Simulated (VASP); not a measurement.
Write the native input for VASP 6.6.1 that does the following.

```
Task                   : single point
Functional             : PBEsol
Potentials or basis    : VASP PAW PBE potentials, release 64 (Cr_sv)
Cutoff                 : 700 eV
k mesh                 : 10 × 10 × 16
Occupations            : fermi-dirac, width 0.1 eV
Spin                   : no spin polarisation
Dipole correction      : no
Further INCAR settings : ALGO = Normal; EDIFF = 1e-06; NBANDS = 28
```

The structure of Cr lies in POSCAR:

```
Cr
1.0
    4.0103779911      0.0000000000      0.0000000000
   -2.0051889956      3.4730892191      0.0000000000
    0.0000000000      0.0000000000      2.1647393985
Cr
3
Direct
    0.0000000000      1.0000000000      0.0000000000
    0.3333333333      0.6666666667      0.5000000000
    0.6666666667      0.3333333333      0.5000000000
```

This isn't the form of Cr at room conditions, which is bcc.

The input as run:

INCAR

```
SYSTEM = Cr
PREC = Accurate
ENCUT = 700
EDIFF = 1E-6
ISMEAR = -1
SIGMA = 0.1
LREAL = .FALSE.
LASPH = .TRUE.
NELM = 120
ALGO = Normal
ISIF = 2
LWAVE = .FALSE.
LCHARG = .TRUE.
GGA = PS
LELF = .TRUE.
LVHAR = .TRUE.
NBANDS = 28
GGA_COMPAT = .FALSE.
```

KPOINTS

```
regular mesh
0
G
  10 10 16
  0 0 0
```

Potentials or basis: VASP PAW PBE potentials, release 64 (Cr_sv).

Launch:

```bash
$ cat potpaw_PBE.64/Cr_sv/POTCAR > POTCAR
$ mpirun -np 1 vasp_std > vasp.out
```

Results of the run:

The pressure is 41.9 GPa. The band gap on the k mesh is zero (bands 21 and 22 overlap by 1.23 eV).

Caveat: the cell stands under pressure; the PAW data sets were made with another functional, which shifts forces and pressure a little; the run has no spin polarisation.

It took 2.8 min on 1 thread of AMD EPYC 7R13 Processor (Zen 3), with other jobs on the host, peak memory 0.22 GiB.
